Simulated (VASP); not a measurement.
# Al3Pd (P1) in VASP: single point with PBE

Aim: the single point of Al3Pd with PBE.

Everything below comes from runs of VASP 6.6.1. Logs are shortened: lines on timing, memory, paths and dates and some standing lists are left out, and cuts for length are marked.

### 1 The cell of the first run

The typed cell holds 4 atoms: a = 4.026 Å, b = 3.922 Å, c = 3.985 Å, α = 89.31°, β = 90.64°, γ = 90.63°.

### 2 Single point, PBE

INCAR reads:

```
PREC     = Accurate       # precision mode
ENCUT    = 630            # plane-wave cutoff, eV
EDIFF    = 1E-6           # SCF threshold, eV
ISMEAR   = 0              # smearing method
SIGMA    = 0.1            # smearing width, eV
LREAL    = False          # projectors in reciprocal space
LASPH    = True           # aspherical terms in the spheres
NELM     = 120            # most SCF steps
ALGO     = Normal         # electronic algorithm
ISIF     = 2              # what is computed and relaxed
LWAVE    = False          # write WAVECAR
LCHARG   = False          # write CHGCAR
GGA      = PE             # functional
NBANDS   = 22             # bands
GGA_COMPAT= False
```

KPOINTS reads:

```
regular mesh
0
Gamma
  1 1 1
```

POSCAR reads:

```
Al3Pd
1.0
    4.0261111134     -0.0217623859     -0.0221883929
   -0.0217623859      3.9215980308      0.0236666339
   -0.0221883929      0.0236666339      3.9853406024
Al Pd
3 1
Direct
   -0.0134905822      0.5110067534      0.5066749913
    0.5104671937      0.0047700051      0.4980923938
    0.4691234100      0.5057713553      0.0056699637
    0.0094450547     -0.0011650214      0.0071644243
```

Potentials or basis: VASP PAW PBE potentials, release 64 (Al, Pd_sv_GW).

The run is started by

```bash
> cat potpaw_PBE.64/Al/POTCAR potpaw_PBE.64/Pd_sv_GW/POTCAR > POTCAR
> mpirun -np 1 vasp_gam > vasp.out
```

OUTCAR:

```text
PREC = Accurate
   ENCUT = 630
   EDIFF = 1E-6
   ISMEAR = 0
   LREAL = False
   LASPH = True
   NELM = 120
   ISIF = 2
   GGA = PE

 ion  position               nearest neighbor table
   1  0.987  0.511  0.507-   2 2.74   2 2.74   4 2.75   3 2.76   4 2.78   3 2.80   4 2.82   4 2.85
                             2 2.85   3 2.87   3 2.90   2 2.91
   2  0.510  0.005  0.498-   1 2.74   1 2.74   3 2.77   3 2.79   4 2.79   3 2.80   4 2.82   4 2.84
                             3 2.84   1 2.85   4 2.88   1 2.91
   3  0.469  0.506  0.006-   4 2.69   4 2.70   1 2.76   2 2.77   2 2.79   1 2.80   2 2.80   2 2.84
                             1 2.87   4 2.89   1 2.90   4 2.96
   4  0.009  0.999  0.007-   3 2.69   3 2.70   1 2.75   1 2.78   2 2.79   1 2.82   2 2.82   2 2.84
                             1 2.85   2 2.88   3 2.89   3 2.96

  LATTYP: Found a triclinic cell.
 ALAT       =     3.9217298257
 B/A-ratio  =     1.4252871503
 C/A-ratio  =     1.0162537491
 COS(alpha) =     0.0004191384
 COS(beta)  =     0.0120034633
 COS(gamma) =     0.6936987992

  Lattice vectors:

 A1 = (   0.0217623859,  -3.9215980308,  -0.0236666339)
 A2 = (  -4.0043487275,  -3.8998356449,  -0.0014782410)
 A3 = (   0.0221883929,  -0.0236666339,  -3.9853406024)

Analysis of symmetry for initial positions (statically):
=====================================================================
 Subroutine PRICEL returns:
 Original cell was already a primitive cell.

 Routine SETGRP: Setting up the symmetry group for a
 triclinic supercell.

 Subroutine GETGRP returns: Found  1 space group operations
 (whereof  1 operations were pure point group operations)
 out of a pool of  2 trial point group operations.

The static configuration has the point symmetry C_1 .

Analysis of symmetry for dynamics (positions and initial velocities):
=====================================================================
 Subroutine PRICEL returns:
 Original cell was already a primitive cell.

 Routine SETGRP: Setting up the symmetry group for a
 triclinic supercell.

 Subroutine GETGRP returns: Found  1 space group operations
 (whereof  1 operations were pure point group operations)
 out of a pool of  2 trial point group operations.

The dynamic configuration has the point symmetry C_1 .

 Subroutine INISYM returns: Found  1 space group operations
 (whereof  1 operations are pure point group operations),
 and found     1 'primitive' translations

----------------------------------------------------------------------------------------

                                     Primitive cell

  volume of cell :      62.9177

  direct lattice vectors                    reciprocal lattice vectors
     4.026111113 -0.021762386 -0.022188393     0.248393622  0.001370130  0.001374796
    -0.021762386  3.921598031  0.023666634     0.001370130  0.255014785 -0.001506757
    -0.022188393  0.023666634  3.985340602     0.001374796 -0.001506757  0.250936184

  length of vectors
     4.026231069  3.921729826  3.985472638     0.248401205  0.255022917  0.250944474

  position of ions in fractional coordinates (direct lattice)
     0.986509418  0.511006753  0.506674991
     0.510467194  0.004770005  0.498092394
     0.469123410  0.505771355  0.005669964
     0.009445055  0.998834979  0.007164424

  ion indices of the primitive-cell ions
   primitive index   ion index
                 1           1
                 2           2
                 3           3
                 4           4

----------------------------------------------------------------------------------------

 KPOINTS: regular mesh

Automatic generation of k-mesh.
 Grid dimensions read from file:
 generate k-points for:    1    1    1

 Generating k-lattice:

  Cartesian coordinates                     Fractional coordinates (reciprocal lattice)
     0.248393622  0.001370130  0.001374796     1.000000000 -0.000000000 -0.000000000
     0.001370130  0.255014785 -0.001506757    -0.000000000  1.000000000 -0.000000000
     0.001374796 -0.001506757  0.250936184     0.000000000  0.000000000  1.000000000

  Length of vectors
     0.248401205  0.255022917  0.250944474

  Shift w.r.t. Gamma in fractional coordinates (k-lattice)
     0.000000000  0.000000000  0.000000000

 Subroutine IBZKPT returns following result:
 ===========================================

 Found      1 irreducible k-points:

 Following reciprocal coordinates:
            Coordinates               Weight
  0.000000  0.000000  0.000000      1.000000
   k-points           NKPTS =      1   k-points in BZ     NKDIM =      1   number of bands    NBANDS=     22
   number of dos      NEDOS =    301   number of ions     NIONS =      4
   total plane-waves  NPLWV =  41472
   dimension x,y,z NGX =    36 NGY =   32 NGZ =   36
   dimension x,y,z NGXF=    72 NGYF=   64 NGZF=   72
   ions per type =               3   1
   NGX,Y,Z   is equivalent  to a cutoff of  14.86, 13.57, 15.02 a.u.
   NGXF,Y,Z  is equivalent  to a cutoff of  29.73, 27.13, 30.03 a.u.
 SYSTEM =  unknown system
   PREC   = accura    normal or accurate (medium, high low for compatibility)
   ISTART =      0    job   : 0-new  1-cont  2-samecut
   ICHARG =      2    charge: 1-file 2-atom 10-const
   ISPIN  =      1    spin polarized calculation?
   LNONCOLLINEAR =      F non collinear calculations
   LSORBIT =      F    spin-orbit coupling
   LASPH  =      T    aspherical Exc in radial PAW
   ENCUT  =  630.0 eV  46.30 Ry    6.80 a.u.   8.24  8.03  8.16*2*pi/ulx,y,z
   NELM   =    120;   NELMIN=  2; NELMDL= -5     # of ELM steps
   EDIFF  = 0.1E-05   stopping-criterion for ELM
   LREAL  =      F    real-space projection
   EDIFFG = 0.1E-04   stopping-criterion for IOM
   NSW    =      0    number of steps for IOM
   IBRION =     -1    ionic relax: 0-MD 1-quasi-New 2-CG
   NFREE  =      0    steps in history (QN), initial steepest desc. (CG)
   ISIF   =      2    stress and relaxation
   ISYM   =      2    0-nonsym 1-usesym 2-fastsym
   POTIM  = 0.5000    time-step for ionic-motion
   TEBEG  =    0.0;   TEEND  =   0.0 temperature during run
   PSTRESS=    0.0 pullay stress
   NELECT =      27.0000    total number of electrons
   NUPDOWN=      -1.0000    fix difference up-down
   EMIN   =  10.00;   EMAX   =-10.00  energy-range for DOS
   EFERMI =   0.00;   METHOD = LEGACY
   ISMEAR =     0;   SIGMA  =   0.10  broadening in eV -4-tet -1-fermi 0-gaus
   EFERMI_NEDOS =   21; number of points for ismear=-14 and -15
   IALGO  =     38    algorithm
   IMIX   =      4    mixing-type and parameters
     AMIX     =   0.40;   BMIX     =  1.00
     AMIX_MAG =   1.60;   BMIX_MAG =  1.00
  volume/ion in A,a.u.               =      15.73       106.15
  Fermi-wavevector in a.u.,A,eV,Ry     =   1.234825  2.333480 20.746049  1.524792
  Thomas-Fermi vector in A             =   2.369499
   LORBIT       =      0    0 simple, 1 ext, 2 COOP (PROOUT), +10 PAW based schemes
   GGA     = PE    functional components
   LHFCALC =     F    Hartree Fock is set to
   AEXX    =    0.0000 exact exchange contribution
   IVDW    =     0    specifies the selected vdW correction
   LEPSILON=     F    determine dielectric tensor
   LRPA    =     F    only Hartree local field effects (RPA)
 non-spin polarized calculation
 Gauss-broadening in eV      SIGMA  =   0.10
  energy-cutoff  :      630.00
  volume of cell :       62.92
 maximum number of plane-waves:      1127
 NGX is ok and might be reduce to    36
   NGX = 17   NGY = 17   NGZ = 17

 number of electron      27.0000003 magnetization

 Free energy of the ion-electron system (eV)
  ---------------------------------------------------
  ext. energy  EPLUGINS =         0.00000000
  ---------------------------------------------------
  free energy    TOTEN  =       -12.01054508 eV

  energy without entropy =      -11.95412612  energy(sigma->0) =      -11.98233560

 E-fermi :   8.9226     XC(G=0): -11.0656

 val. band max:        8.9226119423   @ k =   0.0000   0.0000   0.0000
 cond. band min:       9.8424913714   @ k =   0.0000   0.0000   0.0000
 fundamental gap:      0.9198794291
 Fermi energy:         8.9226119423

 k-point     1 :       0.0000    0.0000    0.0000
  band No.  band energies     occupation
      1     -77.8332      2.00000
      2     -43.5087      2.00000
      3     -43.4878      2.00000
      4     -43.4525      2.00000
      5      -2.1402      2.00000
      6       3.0113      2.00000
[... 14 lines left out ...]
     21      16.2893      0.00000
     22      16.4724      0.00000

------------------------ aborting loop because EDIFF is reached ----------------------------------------

  FORCE on cell =-STRESS in cart. coord.  units (eV):
  Direction    XX          YY          ZZ          XY          YZ          ZX
  --------------------------------------------------------------------------------------
  -------------------------------------------------------------------------------------
  Total       -3.0232884     -5.7789169     -5.4820171      0.5140315     -0.6373015      0.5929604
  in kB      -76.9870451   -147.1582161   -139.5977609     13.0896436    -16.2286737     15.0995422
  external PRESSURE =    -121.2476740 kB  Pullay stress =       0.0000000 kB

 VOLUME and BASIS-vectors are now :
 -----------------------------------------------------------------------------
  energy-cutoff  :      630.00
  volume of cell :       62.92
      direct lattice vectors                 reciprocal lattice vectors
     4.026111113 -0.021762386 -0.022188393     0.248393622  0.001370130  0.001374796
    -0.021762386  3.921598031  0.023666634     0.001370130  0.255014785 -0.001506757
    -0.022188393  0.023666634  3.985340602     0.001374796 -0.001506757  0.250936184

 POSITION                                       TOTAL-FORCE (eV/Angst)
 -----------------------------------------------------------------------------------
      3.94943      1.99449      2.00948         0.054309     -0.210801      0.003786
      2.04404      0.01939      1.97385        -0.172600      0.037140      0.173277
      1.87761      1.97336      0.02416         0.569455     -0.073861     -0.045631
      0.01613      3.91699      0.05198        -0.451164      0.247521     -0.131432
 -----------------------------------------------------------------------------------
    total drift:                               -0.000369      0.000038     -0.000293

  FREE ENERGIE OF THE ION-ELECTRON SYSTEM (eV)
  ---------------------------------------------------
  free  energy   TOTEN  =       -12.0105450795 eV

  energy  without entropy=      -11.9541261212  energy(sigma->0) =      -11.98233560
```

Wall time 11 s (1 thread of AMD EPYC 7R43 (Zen 3), shared host); peak memory 0.15 GiB.

Results:

```
Free energy            : -12.0105 eV
Pressure               : -12.1 GPa
Largest force          : 0.576 eV/Å
Band gap on the k mesh : zero (an odd number of electrons rules out a gap without spin polarisation)
```

Forces in eV/Å, atoms in the order of the input:
```
Al   0.054 -0.211  0.004
Al  -0.173  0.037  0.173
Al   0.569 -0.074 -0.046
Pd  -0.451  0.248 -0.131
```

Stress tensor (GPa, compression positive):
```
 -7.70   1.31   1.51
  1.31 -14.72  -1.62
  1.51  -1.62 -13.96
```

Caveat: the k points lie up to 1.60 Å⁻¹ apart, too coarse for converged energies and pressures of a metal.

The gap in the log of VASP goes by the Fermi energy; the results here count the filled bands.